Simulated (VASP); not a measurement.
# CuF3 (Pm-3m) in VASP: single point with r2SCAN

Aim: the single point of CuF3 with r2SCAN.

Program: VASP 6.6.1. These are calculated values, not measurements. Logs are shortened: lines on timing, memory, paths and dates and some standing lists are left out, and cuts for length are marked.

**1. The cell of the first run**

It takes space group Pm-3m (No. 221, cubic). Conventional cell: a = 3.673 Å, b = 3.673 Å, c = 3.673 Å, α = 90.00°, β = 90.00°, γ = 90.00°. Cu (site symmetry m-3m) has 6 F at 1.84 Å within 2.4 Å. Within 2.4 Å of F (site symmetry 4/mmm) lie 2 Cu at 1.84 Å.

**2. Single point, r2SCAN, collinear spin**

POSCAR

```
CuF3
1.0
    3.6733271900      0.0000000000      0.0000000000
    0.0000000000      3.6733271900      0.0000000000
    0.0000000000      0.0000000000      3.6733271900
Cu F
1 3
Direct
    0.0000000000      0.0000000000      0.0000000000
    0.5000000000      0.0000000000      0.0000000000
    0.0000000000      0.5000000000      0.0000000000
    0.0000000000      0.0000000000      0.5000000000
```

INCAR.step1

```
SYSTEM = CuF3
ALGO = Normal
EDIFF = 1E-5
ENCUT = 660
GGA = PE
GGA_COMPAT = .False.
ISMEAR = -1
ISPIN = 2
LASPH = .True.
LCHARG = .False.
LMAXMIX = 4
LREAL = .False.
LWAVE = .True.
MAGMOM = 2 0 0 0
NBANDS = 28
NELM = 200
PREC = Accurate
SIGMA = 0.0544
```

INCAR.step2

```
SYSTEM = CuF3
ALGO = Normal
EDIFF = 1E-6
ENCUT = 660
GGA_COMPAT = .False.
ISIF = 2
ISMEAR = -1
ISPIN = 2
ISTART = 1
LASPH = .True.
LCHARG = .False.
LMAXMIX = 4
LMIXTAU = .True.
LORBIT = 11
LREAL = .False.
LWAVE = .False.
MAGMOM = 2 0 0 0
METAGGA = R2SCAN
NBANDS = 28
NELM = 200
PREC = Accurate
SIGMA = 0.0544
```

KPOINTS

```
k-points
0
Gamma
  6 6 6
  0 0 0
```

Potentials or basis: VASP PAW PBE potentials, release 64 (Cu, F).

Launch:

```sh
> cat potpaw_PBE.64/Cu/POTCAR potpaw_PBE.64/F/POTCAR > POTCAR
> cp INCAR.step1 INCAR
> mpirun -np 1 vasp_std > vasp.out
> cp INCAR.step2 INCAR
> mpirun -np 1 vasp_std > vasp.out
```

OUTCAR:

```text
SYSTEM = CuF3
   EDIFF = 1E-6
   ENCUT = 660
   ISIF = 2
   ISMEAR = -1
   ISPIN = 2
   ISTART = 1
   LASPH = .True.
   LORBIT = 11
   LREAL = .False.
   METAGGA = R2SCAN
   NELM = 200
   PREC = Accurate

 ion  position               nearest neighbor table
   1  0.000  0.000  0.000-   2 1.84   3 1.84   4 1.84   4 1.84   3 1.84   2 1.84
   2  0.500  0.000  0.000-   1 1.84   1 1.84
   3  0.000  0.500  0.000-   1 1.84   1 1.84
   4  0.000  0.000  0.500-   1 1.84   1 1.84

  LATTYP: Found a simple cubic cell.
 ALAT       =     3.6733271900

  Lattice vectors:

 A1 = (   3.6733271900,   0.0000000000,   0.0000000000)
 A2 = (   0.0000000000,   3.6733271900,   0.0000000000)
 A3 = (   0.0000000000,   0.0000000000,   3.6733271900)

Analysis of symmetry for initial positions (statically):
=====================================================================
 Subroutine PRICEL returns:
 Original cell was already a primitive cell.

 Routine SETGRP: Setting up the symmetry group for a
 simple cubic supercell.

 Subroutine GETGRP returns: Found 48 space group operations
 (whereof 48 operations were pure point group operations)
 out of a pool of 48 trial point group operations.

The static configuration has the point symmetry O_h .

Analysis of symmetry for dynamics (positions and initial velocities):
=====================================================================
 Subroutine PRICEL returns:
 Original cell was already a primitive cell.

 Routine SETGRP: Setting up the symmetry group for a
 simple cubic supercell.

 Subroutine GETGRP returns: Found 48 space group operations
 (whereof 48 operations were pure point group operations)
 out of a pool of 48 trial point group operations.

The dynamic configuration has the point symmetry O_h .

Analysis of structural, dynamic, and magnetic symmetry:
=====================================================================
 Subroutine PRICEL returns:
 Original cell was already a primitive cell.

 Routine SETGRP: Setting up the symmetry group for a
 simple cubic supercell.

 Subroutine GETGRP returns: Found 48 space group operations
 (whereof 48 operations were pure point group operations)
 out of a pool of 48 trial point group operations.

[... 119 lines left out ...]
     AMIX_MAG =   1.60;   BMIX_MAG =  1.00
  volume/ion in A,a.u.               =      12.39        83.62
  Fermi-wavevector in a.u.,A,eV,Ry     =   1.414920  2.673811 27.238844  2.001999
  Thomas-Fermi vector in A             =   2.536412
   LORBIT       =     11    0 simple, 1 ext, 2 COOP (PROOUT), +10 PAW based schemes
   METAGGA = R2SCAN    functional components
   LHFCALC =     F    Hartree Fock is set to
   AEXX    =    0.0000 exact exchange contribution
   IVDW    =     0    specifies the selected vdW correction
   LEPSILON=     F    determine dielectric tensor
   LRPA    =     F    only Hartree local field effects (RPA)
 spin polarized calculation
  energy-cutoff  :      660.00
  volume of cell :       49.57
 maximum number of plane-waves:      1935
 NGX is ok and might be reduce to    32

 number of electron      32.0000001 magnetization       0.0000449

 Free energy of the ion-electron system (eV)
  ---------------------------------------------------
  ext. energy  EPLUGINS =         0.00000000
  ---------------------------------------------------
  free energy    TOTEN  =       -26.07464748 eV

  energy without entropy =      -26.06413256  energy(sigma->0) =      -26.06939002

 E-fermi :  -1.9180     XC(G=0):  -9.8583

 val. band max:       -1.9817886679   @ k =   0.5000   0.5000   0.1667
 cond. band min:      -1.7714185395   @ k =   0.5000   0.0000   0.0000
 fundamental gap:      0.2103701283
 Fermi energy:        -1.9180422346

 spin component 1

 k-point     1 :       0.0000    0.0000    0.0000
  band No.  band energies     occupation
      1     -25.4950      1.00000
      2     -24.3984      1.00000
      3     -24.3984      1.00000
      4      -6.8491      1.00000
      5      -6.8491      1.00000
      6      -6.8491      1.00000
[... 609 lines left out ...]
     27      26.0074      0.00000
     28      26.0074      0.00000
 Fermi energy:        -1.9180422346

 spin component 2

 k-point     1 :       0.0000    0.0000    0.0000
  band No.  band energies     occupation
      1     -25.4950      1.00000
      2     -24.3984      1.00000
      3     -24.3984      1.00000
      4      -6.8491      1.00000
      5      -6.8491      1.00000
      6      -6.8491      1.00000
[... 609 lines left out ...]
     27      26.0074      0.00000
     28      26.0074      0.00000

------------------------ aborting loop because EDIFF is reached ----------------------------------------

  FORCE on cell =-STRESS in cart. coord.  units (eV):
  Direction    XX          YY          ZZ          XY          YZ          ZX
  --------------------------------------------------------------------------------------
  -------------------------------------------------------------------------------------
  Total        1.7231387      1.7231387      1.7231387     -0.0000000      0.0000000      0.0000000
  in kB       55.6995867     55.6995867     55.6995867     -0.0000000      0.0000000      0.0000000
  external PRESSURE =      55.6995867 kB  Pullay stress =       0.0000000 kB

 VOLUME and BASIS-vectors are now :
 -----------------------------------------------------------------------------
  energy-cutoff  :      660.00
  volume of cell :       49.57
      direct lattice vectors                 reciprocal lattice vectors
     3.673327190  0.000000000  0.000000000     0.272232760  0.000000000  0.000000000
     0.000000000  3.673327190  0.000000000     0.000000000  0.272232760  0.000000000
     0.000000000  0.000000000  3.673327190     0.000000000  0.000000000  0.272232760

 POSITION                                       TOTAL-FORCE (eV/Angst)
 -----------------------------------------------------------------------------------
      0.00000      0.00000      0.00000         0.000000      0.000000      0.000000
      1.83666      0.00000      0.00000         0.000000      0.000000      0.000000
      0.00000      1.83666      0.00000         0.000000      0.000000      0.000000
      0.00000      0.00000      1.83666         0.000000      0.000000      0.000000
 -----------------------------------------------------------------------------------
    total drift:                                0.000000      0.000000     -0.000000

  FREE ENERGIE OF THE ION-ELECTRON SYSTEM (eV)
  ---------------------------------------------------
  free  energy   TOTEN  =       -26.0746474779 eV

  energy  without entropy=      -26.0641325634  energy(sigma->0) =      -26.06939002

 total charge

# of ion       s       p       d       tot
------------------------------------------
    1        0.372   0.563   8.915   9.850
    2        1.742   4.363   0.000   6.104
    3        1.742   4.363   0.000   6.104
    4        1.742   4.363   0.000   6.104
--------------------------------------------------
tot          5.596  13.652   8.915  28.163

 magnetization (x)

# of ion       s       p       d       tot
------------------------------------------
    1        0.000   0.000   0.000   0.000
    2        0.000   0.000   0.000   0.000
    3        0.000   0.000   0.000   0.000
    4        0.000   0.000   0.000   0.000
--------------------------------------------------
tot          0.000   0.000   0.000   0.000
```

It took 4.4 min on 1 thread of Intel Xeon 8481C, shared host; peak memory 0.24 GiB.

Results:

* Free energy: -26.0746 eV
* Pressure: 5.6 GPa
* Band gap on the k mesh: zero (filled and empty bands overlap)
* Net moment: 0.00 μB per cell
* Valence electrons inside the program's atomic spheres: Cu 9.85; F 6.10

Caveat: the cell stands under pressure; the PAW data sets were made with another functional, which shifts forces and pressure a little.

The gap in the log of VASP goes by the Fermi energy; the results here count the filled bands.